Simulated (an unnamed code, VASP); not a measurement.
# Two plane-wave programs on NaHF2

The input INCAR:

```
PREC = Accurate
ENCUT = 520
EDIFF = 1E-6
ISMEAR = 0
SIGMA = 0.05
LREAL = F
LASPH = T
NELM = 100
ALGO = Normal
ISIF = 2
LWAVE = F
LCHARG = T
GGA = PS
IVDW = 12
LELF = T
LVHAR = T
NBANDS = 19
```

Contents of KPOINTS:

```
regular mesh
0
Gamma
  9 9 9
```

POSCAR

```
NaHF2
1.0
    1.5939000000      0.9202385941      5.5561000000
   -1.5939000000      0.9202385941      5.5561000000
    0.0000000000     -1.8404771881      5.5561000000
Na H F
1 1 2
Direct
    0.0000000000      0.0000000000      0.0000000000
    0.5000000000      0.5000000000      0.5000000000
    0.4168825606      0.4168825606      0.4168825606
    0.5831174394      0.5831174394      0.5831174394
```

Input for the unnamed code:

```yaml
crystal:
  lattice:
    - [1.5939, 0.9202385941, 5.5561]
    - [-1.5939, 0.9202385941, 5.5561]
    - [0.0, -1.8404771881, 5.5561]
  atoms:
    - { symbol: Na, position: [0.0, 0.0, 0.0] }
    - { symbol: H, position: [0.5, 0.5, 0.5] }
    - { symbol: F, position: [0.4168825606, 0.4168825606, 0.4168825606] }
    - { symbol: F, position: [0.5831174394, 0.5831174394, 0.5831174394] }
basis:
  ecutwfc: 520.0
kpoints:
  mp_grid: { grid: [9, 9, 9] }
hamiltonian:
  xc: pbesol
  pseudopotentials: { kind: paw }
  dispersion: d3bj
scf:
  occupations: { method: gaussian, width: 0.05 }
output:
  forces: true
  stress: true
  eigenvalues: true
```

Alike in both runs: task single point; functional PBEsol; dispersion D3(BJ); k mesh 9 × 9 × 9; occupations gaussian, width 0.05 eV; no spin polarisation.

|  | VASP | unnamed code |
| --- | --- | --- |
| version | VASP 6.6.1 | unnamed code |
| potentials or method | VASP PAW PBE potentials, release 64 (Na_pv, H, F) | scalar-relativistic, plane waves, PAW |
| plane-wave cutoff (eV) | 520 | 520 |
| valence electrons in the cell | 22 | 24 |

|  | VASP | unnamed code | unnamed code less VASP |
| --- | --- | --- | --- |
| gap on the k mesh at the Fermi level (eV) | 5.49 | 5.51 | +0.023 |
| least direct gap on the mesh (eV) | 5.59 | 5.61 | +0.023 |
| pressure (GPa) | -10.0 | -9.6 | +0.41 |
| traceless stress, the component that is largest in VASP (GPa) | -23.64 | -23.21 | +0.429 |
| rms of the force components (eV/Å) | 1.051 | 1.016 | -0.0352 |

VASP's potentials were made for PBE, not for PBEsol. Atom by atom the forces differ by 0.035 eV/Å (rms over components). VASP's potentials hold 22 valence electrons a cell and the unnamed code's 24, so a difference there can come from the potentials and not from the codes.

Run times:

- unnamed code: 7.7 s of wall time on 1 thread of an Arm Neoverse N1, started by `dft run input.yaml --threads 1 --pin off --max-ram 2048MiB --backend cpu --events-out ev --progress --plain --runs-dir out`.

Each time is that of a single run on a shared host, so it is rough. A time includes anything else that the run computed. The unnamed code was a development build.
